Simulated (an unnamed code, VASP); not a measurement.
**HfSi in VASP and in the unnamed code**

```
Hf Si
1.0
     6.95625    0.00000    0.00000
     0.00000    3.82145    0.00000
     0.00000    0.00000    5.29709
Hf Si
4 4
Cartesian
  1.2217 0.9554 0.6680
  2.2564 2.8661 3.3165
  4.6998 0.9554 1.9806
  5.7346 2.8661 4.6291
  0.2999 0.9554 3.3860
  3.1782 2.8661 0.7374
  3.7780 0.9554 4.5597
  6.6564 2.8661 1.9111
```

Alike in both runs: functional r2SCAN; k mesh 5 × 9 × 7; occupations fermi-dirac, width 0.1 eV; no spin polarisation.

The unnamed code relaxed the structure, and its values are those at the end. VASP's run is a single point on that final structure, the one shown.

|  | VASP | unnamed code |
| --- | --- | --- |
| version | VASP 6.6.1 | unnamed code |
| potentials or method | VASP PAW PBE potentials, release 64 (Hf_pv, Si), cutoff 520 eV | PAW plane waves |
| valence electrons in the cell | 56 | 120 |

The unnamed code gave:

```
pressure (GPa)                     : -5.7
rms of the force components (eV/Å) : 0.005
```

**Question.** Which values does VASP return?

**Answer.** Pressure (GPa): -6.2; rms of the force components (eV/Å): 0.006.

VASP's potentials were made for PBE, not for r2SCAN. VASP's potentials hold 56 valence electrons a cell and the unnamed code's 120, so a difference there can come from the potentials and not from the codes. The unnamed code's warnings: stress scf threshold loose.

Spin-orbit coupling is off throughout.

How long it took:

- unnamed code: 183 s of wall time on 2 threads of an Intel Xeon Platinum 8488C (Sapphire Rapids), started by `dft run input.yaml --threads 2 --pin off --max-ram 5632MiB --backend cpu --events-out ev --progress --plain --runs-dir out`.

Each run was timed once on a host shared with other jobs, which can slow it. The unnamed code's time covers its whole relaxation, of 5 steps. The unnamed code was a development build. These times show the scale of the cost.
